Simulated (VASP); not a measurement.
# Na2Ta2AlSi (P-3m1) in VASP: single point with PBE

Aim: the single point of Na2Ta2AlSi with PBE.

Everything below comes from runs of VASP 6.6.1. Logs are shortened: lines on timing, memory, paths and dates and some standing lists are left out, and cuts for length are marked.

### 1 The cell of the first run

The structure is trigonal, space group P-3m1 (No. 164). Conventional cell: a = 4.486 Å, b = 4.486 Å, c = 6.965 Å, α = 90.00°, β = 90.00°, γ = 120.00°. Within 3.7 Å of Na (site symmetry 3m) lie 3 Al at 2.80 Å and 4 Ta at 3.08 to 3.14 Å and 3 Na at 3.34 Å and 3 Si at 3.55 Å. Within 3.5 Å of Ta (site symmetry 3m) lie 3 Si at 2.67 Å and 3 Ta at 2.90 Å and 4 Na at 3.08 to 3.14 Å. Within 3.9 Å of Al (site symmetry -3m) lie 6 Na at 2.80 Å and 2 Si at 3.48 Å and 6 Ta at 3.84 Å. Si (site symmetry -3m) has 6 Ta at 2.67 Å and 2 Al at 3.48 Å and 6 Na at 3.55 Å within 3.6 Å.

### 2 Single point, PBE

File POSCAR:

```
Na2Ta2AlSi
1.0
    4.4860080493      0.0000000000      0.0000000000
   -2.2430040246      3.8849969323      0.0000000000
    0.0000000000      0.0000000000      6.9650188548
Na Ta Al Si
2 2 1 1
Direct
    0.3333333333      0.6666666667      0.8489521543
    0.6666666667      0.3333333333      0.1510478457
    0.3333333333      0.6666666667      0.4069137261
    0.6666666667      0.3333333333      0.5930862739
    0.0000000000      0.0000000000      0.0000000000
    0.0000000000      0.0000000000      0.5000000000
```

File INCAR.step1:

```
SYSTEM = Na2Ta2AlSi
  PREC = Accurate
  ENCUT = 520
  EDIFF = 1E-6
  ISMEAR = 0
  SIGMA = 0.1
  LREAL = .False.
  LASPH = .True.
  NELM = 80
  ALGO = Fast
  ISIF = 2
  LWAVE = .False.
  LCHARG = .True.
  LMAXMIX = 4
  GGA = PE
  NBANDS = 30
```

File KPOINTS.step1:

```
Automatic mesh
0
Gamma
  12 12 6
  0 0 0
```

File INCAR.step2:

```
SYSTEM = Na2Ta2AlSi
  PREC = Accurate
  ENCUT = 520
  EDIFF = 1E-6
  ISMEAR = -5
  SIGMA = 0.1
  LREAL = .False.
  LASPH = .True.
  NELM = 80
  ALGO = Fast
  ISIF = 2
  LWAVE = .False.
  LCHARG = .False.
  LMAXMIX = 4
  GGA = PE
  LORBIT = 11
  NEDOS = 1001
  ICHARG = 11
```

File KPOINTS.step2:

```
Automatic mesh
0
Gamma
  18 18 9
  0 0 0
```

Potentials or basis: VASP PAW PBE potentials, release 64 (Na_pv, Ta_pv, Al, Si).

Command:

```bash
$ cat potpaw_PBE.64/Na_pv/POTCAR potpaw_PBE.64/Ta_pv/POTCAR potpaw_PBE.64/Al/POTCAR potpaw_PBE.64/Si/POTCAR > POTCAR
$ cp INCAR.step1 INCAR
$ cp KPOINTS.step1 KPOINTS
$ mpirun -np 1 vasp_std > vasp.out
$ cp INCAR.step2 INCAR
$ cp KPOINTS.step2 KPOINTS
$ mpirun -np 1 vasp_std > vasp.out
```

OUTCAR:

```text
SYSTEM = Na2Ta2AlSi
   PREC = Accurate
   ENCUT = 520
   EDIFF = 1E-6
   ISMEAR = -5
   LREAL = .False.
   LASPH = .True.
   NELM = 80
   ISIF = 2
   GGA = PE
   LORBIT = 11
   ICHARG = 11

 ion  position               nearest neighbor table
   1  0.333  0.667  0.849-   5 2.80   5 2.80   5 2.80   3 3.08   4 3.14   4 3.14   4 3.14
   2  0.667  0.333  0.151-   5 2.80   5 2.80   5 2.80   4 3.08   3 3.14   3 3.14   3 3.14
   3  0.333  0.667  0.407-   6 2.67   6 2.67   6 2.67   4 2.90   4 2.90   4 2.90   1 3.08   2 3.14
                             2 3.14   2 3.14
   4  0.667  0.333  0.593-   6 2.67   6 2.67   6 2.67   3 2.90   3 2.90   3 2.90   2 3.08   1 3.14
                             1 3.14   1 3.14
   5  0.000  0.000  0.000-   1 2.80   2 2.80   1 2.80   2 2.80   2 2.80   1 2.80
   6  0.000  0.000  0.500-   3 2.67   4 2.67   3 2.67   4 2.67   4 2.67   3 2.67

  LATTYP: Found a hexagonal cell.
 ALAT       =     4.4860080493
 C/A-ratio  =     1.5526095313

  Lattice vectors:

 A1 = (   4.4860080493,   0.0000000000,   0.0000000000)
 A2 = (  -2.2430040246,   3.8849969323,   0.0000000000)
 A3 = (   0.0000000000,   0.0000000000,   6.9650188548)

Analysis of symmetry for initial positions (statically):
=====================================================================
 Subroutine PRICEL returns:
 Original cell was already a primitive cell.

 Routine SETGRP: Setting up the symmetry group for a
 hexagonal supercell.

 Subroutine GETGRP returns: Found 12 space group operations
 (whereof 12 operations were pure point group operations)
 out of a pool of 24 trial point group operations.

The static configuration has the point symmetry D_3d.

Analysis of symmetry for dynamics (positions and initial velocities):
=====================================================================
 Subroutine PRICEL returns:
 Original cell was already a primitive cell.

 Routine SETGRP: Setting up the symmetry group for a
 hexagonal supercell.

 Subroutine GETGRP returns: Found 12 space group operations
 (whereof 12 operations were pure point group operations)
 out of a pool of 24 trial point group operations.

The dynamic configuration has the point symmetry D_3d.

 Subroutine INISYM returns: Found 12 space group operations
 (whereof 12 operations are pure point group operations),
 and found     1 'primitive' translations

----------------------------------------------------------------------------------------

                                     Primitive cell

  volume of cell :     121.3872

  direct lattice vectors                    reciprocal lattice vectors
     4.486008049  0.000000000  0.000000000     0.222915338  0.128700230  0.000000000
    -2.243004025  3.884996932  0.000000000     0.000000000  0.257400461  0.000000000
     0.000000000  0.000000000  6.965018855     0.000000000  0.000000000  0.143574629

  length of vectors
     4.486008049  4.486008049  6.965018855     0.257400461  0.257400461  0.143574629

  position of ions in fractional coordinates (direct lattice)
     0.333333333  0.666666667  0.848952154
     0.666666667  0.333333333  0.151047846
     0.333333333  0.666666667  0.406913726
     0.666666667  0.333333333  0.593086274
     0.000000000  0.000000000  0.000000000
     0.000000000  0.000000000  0.500000000

  ion indices of the primitive-cell ions
   primitive index   ion index
                 1           1
                 2           2
                 3           3
                 4           4
                 5           5
                 6           6

----------------------------------------------------------------------------------------

 KPOINTS: Automatic mesh

Automatic generation of k-mesh.
 Grid dimensions read from file:
 generate k-points for:   18   18    9

 Generating k-lattice:

  Cartesian coordinates                     Fractional coordinates (reciprocal lattice)
     0.012384185  0.007150013  0.000000000     0.055555556 -0.000000000  0.000000000
     0.000000000  0.014300026  0.000000000     0.000000000  0.055555556  0.000000000
     0.000000000  0.000000000  0.015952737     0.000000000  0.000000000  0.111111111

  Length of vectors
     0.014300026  0.014300026  0.015952737

  Shift w.r.t. Gamma in fractional coordinates (k-lattice)
     0.000000000  0.000000000  0.000000000

 TETIRR: Found   4263 inequivalent tetrahedra from    17496

 Subroutine IBZKPT returns following result:
 ===========================================

 Found    293 irreducible k-points:

 Following reciprocal coordinates:
            Coordinates               Weight
  0.000000  0.000000  0.000000      1.000000
  0.055556  0.000000  0.000000      6.000000
  0.111111  0.000000  0.000000      6.000000
  0.166667  0.000000  0.000000      6.000000
  0.222222 -0.000000  0.000000      6.000000
  0.277778 -0.000000  0.000000      6.000000
[... 16 lines left out ...]
  0.333333  0.111111  0.000000     12.000000
  0.388889  0.111111  0.000000     12.000000
 [... further k-points ...]
   k-points           NKPTS =    293   k-points in BZ     NKDIM =    293   number of bands    NBANDS=     25
   number of dos      NEDOS =   1001   number of ions     NIONS =      6
   total plane-waves  NPLWV =  69984
   dimension x,y,z NGX =    36 NGY =   36 NGZ =   54
   dimension x,y,z NGXF=    72 NGYF=   72 NGZF=  108
   ions per type =               2   2   1   1
   NGX,Y,Z   is equivalent  to a cutoff of  13.34, 13.34, 12.89 a.u.
   NGXF,Y,Z  is equivalent  to a cutoff of  26.68, 26.68, 25.78 a.u.
 SYSTEM =  Na2Ta2AlSi
   PREC   = accura    normal or accurate (medium, high low for compatibility)
   ISTART =      0    job   : 0-new  1-cont  2-samecut
   ICHARG =     11    charge: 1-file 2-atom 10-const
   ISPIN  =      1    spin polarized calculation?
   LNONCOLLINEAR =      F non collinear calculations
   LSORBIT =      F    spin-orbit coupling
   LASPH  =      T    aspherical Exc in radial PAW
   ENCUT  =  520.0 eV  38.22 Ry    6.18 a.u.   8.34  8.34 12.95*2*pi/ulx,y,z
   NELM   =     80;   NELMIN=  2; NELMDL=  0     # of ELM steps
   EDIFF  = 0.1E-05   stopping-criterion for ELM
   LREAL  =      F    real-space projection
   EDIFFG = 0.1E-04   stopping-criterion for IOM
   NSW    =      0    number of steps for IOM
   IBRION =     -1    ionic relax: 0-MD 1-quasi-New 2-CG
   NFREE  =      0    steps in history (QN), initial steepest desc. (CG)
   ISIF   =      2    stress and relaxation
   ISYM   =      2    0-nonsym 1-usesym 2-fastsym
   POTIM  = 0.5000    time-step for ionic-motion
   TEBEG  =    0.0;   TEEND  =   0.0 temperature during run
   PSTRESS=    0.0 pullay stress
   NELECT =      43.0000    total number of electrons
   NUPDOWN=      -1.0000    fix difference up-down
   EMIN   =  10.00;   EMAX   =-10.00  energy-range for DOS
   EFERMI =   0.00;   METHOD = LEGACY
   ISMEAR =    -5;   SIGMA  =   0.10  broadening in eV -4-tet -1-fermi 0-gaus
   EFERMI_NEDOS =   21; number of points for ismear=-14 and -15
   IALGO  =     68    algorithm
   IMIX   =      4    mixing-type and parameters
     AMIX     =   0.40;   BMIX     =  1.00
     AMIX_MAG =   1.60;   BMIX_MAG =  1.00
  volume/ion in A,a.u.               =      20.23       136.53
  Fermi-wavevector in a.u.,A,eV,Ry     =   1.158350  2.188965 18.255968  1.341776
  Thomas-Fermi vector in A             =   2.294953
   LORBIT       =     11    0 simple, 1 ext, 2 COOP (PROOUT), +10 PAW based schemes
   GGA     = PE    functional components
   LHFCALC =     F    Hartree Fock is set to
   AEXX    =    0.0000 exact exchange contribution
   IVDW    =     0    specifies the selected vdW correction
   LEPSILON=     F    determine dielectric tensor
   LRPA    =     F    only Hartree local field effects (RPA)
 non-spin polarized calculation
 RMM-DIIS sequential band-by-band and
 Fermi weights with tetrahedron method with Bloechl corrections
  energy-cutoff  :      520.00
  volume of cell :      121.39
 maximum number of plane-waves:      3295
 NGX is ok and might be reduce to    36

 number of electron      43.0000006 magnetization

 Free energy of the ion-electron system (eV)
  ---------------------------------------------------
  ext. energy  EPLUGINS =         0.00000000
  ---------------------------------------------------
  free energy    TOTEN  =       -31.98516490 eV

  energy without entropy =      -31.98516490  energy(sigma->0) =      -31.98516490

 E-fermi :   4.2430     XC(G=0):  -9.9747

 val. band max:        4.2653090651   @ k =   0.3889   0.0556   0.0000
 cond. band min:       4.2200841257   @ k =  -0.1667  -0.4444   0.1111
 fundamental gap:     -0.0452249394
 Fermi energy:         4.2430495784

 k-point     1 :       0.0000    0.0000    0.0000
  band No.  band energies     occupation
      1     -30.2858      2.00000
      2     -30.2858      2.00000
      3     -30.2486      2.00000
      4     -30.1300      2.00000
      5     -29.9446      2.00000
      6     -29.9446      2.00000
[... 17 lines left out ...]
     24       6.5574      0.00000
     25       6.5662      0.00000

 k-point     2 :       0.0556    0.0000    0.0000
  band No.  band energies     occupation
      1     -30.2889      2.00000
      2     -30.2873      2.00000
      3     -30.2502      2.00000
      4     -30.1262      2.00000
      5     -29.9442      2.00000
      6     -29.9432      2.00000
[... 17 lines left out ...]
     24       6.4583      0.00000
     25       6.4832      0.00000
[... 586 lines left out ...]
     24       5.1128      0.00000
     25       5.5997      0.00000

 k-point    24 :       0.3889    0.1111    0.0000
  band No.  band energies     occupation
      1     -30.3519      2.00000
      2     -30.3313      2.00000
      3     -30.2976      2.00000
      4     -30.0343      2.00000
      5     -29.9441      2.00000
      6     -29.8978      2.00000
[... 17 lines left out ...]
     24       5.2231      0.00000
     25       5.4901      0.00000

 [... further k-points ...]
[... 5 lines left out ...]
  --------------------------------------------------------------------------------------
  -------------------------------------------------------------------------------------
  Total        0.0531841      0.0531841      0.0382084      0.0000000      0.0000000      0.0000000
  in kB        0.7019712      0.7019712      0.5043087      0.0000000      0.0000000      0.0000000
  external PRESSURE =       0.6360837 kB  Pullay stress =       0.0000000 kB

 VOLUME and BASIS-vectors are now :
 -----------------------------------------------------------------------------
  energy-cutoff  :      520.00
  volume of cell :      121.39
      direct lattice vectors                 reciprocal lattice vectors
     4.486008049  0.000000000  0.000000000     0.222915338  0.128700230  0.000000000
    -2.243004025  3.884996932  0.000000000     0.000000000  0.257400461  0.000000000
     0.000000000  0.000000000  6.965018855     0.000000000  0.000000000  0.143574629

 POSITION                                       TOTAL-FORCE (eV/Angst)
 -----------------------------------------------------------------------------------
     -0.00000      2.59000      5.91297         0.000000      0.000000     -0.009717
      2.24300      1.29500      1.05205        -0.000000      0.000000      0.009717
     -0.00000      2.59000      2.83416        -0.000000      0.000000      0.012773
      2.24300      1.29500      4.13086         0.000000     -0.000000     -0.012773
      0.00000      0.00000      0.00000        -0.000000      0.000000      0.000000
      0.00000      0.00000      3.48251        -0.000000      0.000000      0.000000
 -----------------------------------------------------------------------------------
    total drift:                               -0.000000      0.000000      0.000000

  FREE ENERGIE OF THE ION-ELECTRON SYSTEM (eV)
  ---------------------------------------------------
  free  energy   TOTEN  =       -31.9851648997 eV

  energy  without entropy=      -31.9851648997  energy(sigma->0) =      -31.98516490

 total charge

# of ion       s       p       d       tot
------------------------------------------
    1        0.127   6.021   0.000   6.148
    2        0.127   6.021   0.000   6.148
    3        0.338   6.104   2.362   8.803
    4        0.338   6.104   2.362   8.803
    5        0.531   0.259   0.000   0.790
    6        0.759   0.866   0.000   1.625
--------------------------------------------------
tot          2.220  25.374   4.723  32.317
```

It took 12 min on 1 thread of Intel Xeon 6975P-C (Granite Rapids), shared host; peak memory 0.92 GiB.

Results:

```yaml
Valence_electrons_inside_the_program's_atomic_spheres: Na 6.15; Ta 8.80; Al 0.79; Si 1.62
```

Caveat: spin-orbit coupling is left out, which moves the levels of the heavy elements.
